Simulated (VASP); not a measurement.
A run of VASP 6.6.1 is set up as follows.

Contents of INCAR:

```
PREC     = Accurate       # precision mode
ENCUT    = 600            # plane-wave cutoff, eV
EDIFF    = 1E-6           # SCF threshold, eV
ISMEAR   = 0              # smearing method
SIGMA    = 0.01           # smearing width, eV
LREAL    = F              # projectors in reciprocal space
LASPH    = T              # aspherical terms in the spheres
NELM     = 120            # most SCF steps
ALGO     = Normal         # electronic algorithm
ISIF     = 2              # what is computed and relaxed
LWAVE    = F              # write WAVECAR
LCHARG   = F              # write CHGCAR
GGA      = PE             # functional
NBANDS   = 28             # bands
GGA_COMPAT= F
```

KPOINTS

```
regular mesh
0
Gamma
  8 8 8
```

POSCAR

```
SrTiO3
1.0
    3.8252837545      0.0000000000      0.0000000000
    0.0000000000      3.8252837545      0.0000000000
    0.0000000000      0.0000000000      3.8252837545
Sr Ti O
1 1 3
Direct
    0.5000000000      0.5000000000      0.5000000000
    0.0000000000      0.0000000000      0.0000000000
    0.5000000000      0.0000000000      0.0000000000
    0.0000000000      0.5000000000      0.0000000000
    0.0000000000      0.0000000000      0.5000000000
```

Potentials or basis: VASP PAW PBE potentials, release 64 (Sr_sv, Ti_sv, O).

Launch:

```sh
$ cat potpaw_PBE.64/Sr_sv/POTCAR potpaw_PBE.64/Ti_sv/POTCAR potpaw_PBE.64/O/POTCAR > POTCAR
$ mpirun -np 1 vasp_std > vasp.out
```

Q: Estimate the band gap on the k mesh.

A: 1.97 eV (least direct gap 2.28 eV).

Q: What does it give for the pressure?

A: 18.2 GPa.

Caveat: the cell stands under pressure. A k mesh can miss the band edges.

The PBE single point behind this (5 atoms in its input) took 48 s on one MPI rank of Intel Xeon 8481C. The host was shared with other jobs.
